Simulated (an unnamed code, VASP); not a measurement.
**One calculation of Te2Pt, two programs**

```
CELL_PARAMETERS angstrom
4.04633 0.00000 0.00000
-2.02317 3.50423 0.00000
0.00000 0.00000 34.10101
ATOMIC_POSITIONS crystal
Te 0.66667 0.33333 0.23478
Te 0.33333 0.66667 0.31329
Te 0.66667 0.33333 0.38528
Te 0.33333 0.66667 0.46423
Te 0.66667 0.33333 0.53577
Te 0.33333 0.66667 0.61472
Te 0.66667 0.33333 0.68671
Te 0.33333 0.66667 0.76522
Pt 0.00000 0.00000 0.27452
Pt 0.00000 0.00000 0.42467
Pt 0.00000 0.00000 0.57533
Pt 0.00000 0.00000 0.72548
```

Alike in both runs: functional PBEsol; k mesh 10 × 10 × 1; occupations gaussian, width 0.1 eV; no spin polarisation.

The unnamed code relaxed the structure, and its values are those at the end. VASP's run is a single point on that final structure, the one shown.

```csv
,VASP,unnamed code
version,VASP 6.6.1,unnamed code
potentials or method,"VASP PAW PBE potentials, release 64 (Te, Pt)","plane-wave PAW, scalar-relativistic"
plane-wave cutoff (eV),400,420
valence electrons in the cell,88,200
```

The unnamed code gave:

- rms of the force components (eV/Å): 0.005

Estimate VASP's values.

rms of the force components (eV/Å): 0.004.

VASP's potentials were made for PBE, not for PBEsol, and the unnamed code warns of the same on its side. VASP's potentials hold 88 valence electrons a cell and the unnamed code's 200, so a difference there can come from the potentials and not from the codes.

Neither program's run includes spin-orbit coupling.

Time and hardware:

|  | unnamed code | VASP |
| --- | --- | --- |
| wall time | 121 s | not given |
| run on | 4 threads | 1 core |
| processor | Intel Xeon at 2.3 GHz | virtual AMD Turin |
| launch command | `dft run input.yaml --threads 4 --pin off --max-ram 6144MiB --backend cpu --events-out ev --progress --plain --runs-dir out` | `mpirun -np 1 vasp_std > vasp.out` |

Each run was timed once on a host shared with other jobs, which can slow it. The unnamed code's time covers its whole relaxation, of 3 steps. The unnamed code was a development build.
